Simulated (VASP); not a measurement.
Set up this calculation in VASP 6.6.1, as the native input.

* Task: single point
* Functional: PBEsol
* Dispersion: D4
* Potentials or basis: VASP PAW PBE potentials, release 64 (Se, In_d)
* Cutoff: 400 eV
* k mesh: 12 × 12 × 1
* Occupations: gaussian, width 0.03 eV
* Spin: no spin polarisation
* Dipole correction: yes
* Further INCAR settings: ALGO = Normal; EDIFF = 1e-06; NBANDS = 30; NELMDL = -8

The structure of In2Se3 lies in POSCAR:

```
In2Se3
1.0
    3.9932207248      0.0000000000      0.0000000000
   -1.9966103624      3.4582305906      0.0000000000
    0.0000000000      0.0000000000     37.2999999992
Se In
3 2
Direct
    0.3333333333      0.6666666667      0.1858883762
    0.6666666667      0.3333333333      0.2867879638
    0.3333333333      0.6666666667      0.3666663990
    0.6666666667      0.3333333333      0.2196210949
    0.0000000000      0.0000000000      0.3311165951
```

One way to write it, as run:

INCAR

```
SYSTEM = In2Se3
ALGO = Normal
DIPOL = 0.5 0.5 0.278
EDIFF = 1E-6
ENCUT = 400
GGA = PS
GGA_COMPAT = .False.
IDIPOL = 3
ISIF = 2
ISMEAR = 0
IVDW = 13
LASPH = .True.
LCHARG = .False.
LDIPOL = .True.
LREAL = .False.
LWAVE = .False.
NBANDS = 30
NELM = 120
NELMDL = -8
PREC = Accurate
SIGMA = 0.03
```

KPOINTS

```
k-points
0
Gamma
  12 12 1
  0 0 0
```

Potentials or basis: VASP PAW PBE potentials, release 64 (Se, In_d).

Launch:

```bash
$ cat potpaw_PBE.64/Se/POTCAR potpaw_PBE.64/In_d/POTCAR > POTCAR
$ mpirun -np 1 vasp_std > vasp.out
```

Results of the run:

```
Largest force              : 0.020 eV/Å
Band gap on the k mesh     : 0.83 eV (least direct gap 0.90 eV)
Dispersion energy per atom : -0.157 eV
```

Caveat: the PAW data sets were made with another functional, which shifts forces and pressure a little; spin-orbit coupling is left out, which moves the levels of the heavy elements.

Run time: 13 min on 1 thread of Intel Xeon 8259CL, on a shared host, peak memory 0.55 GiB.
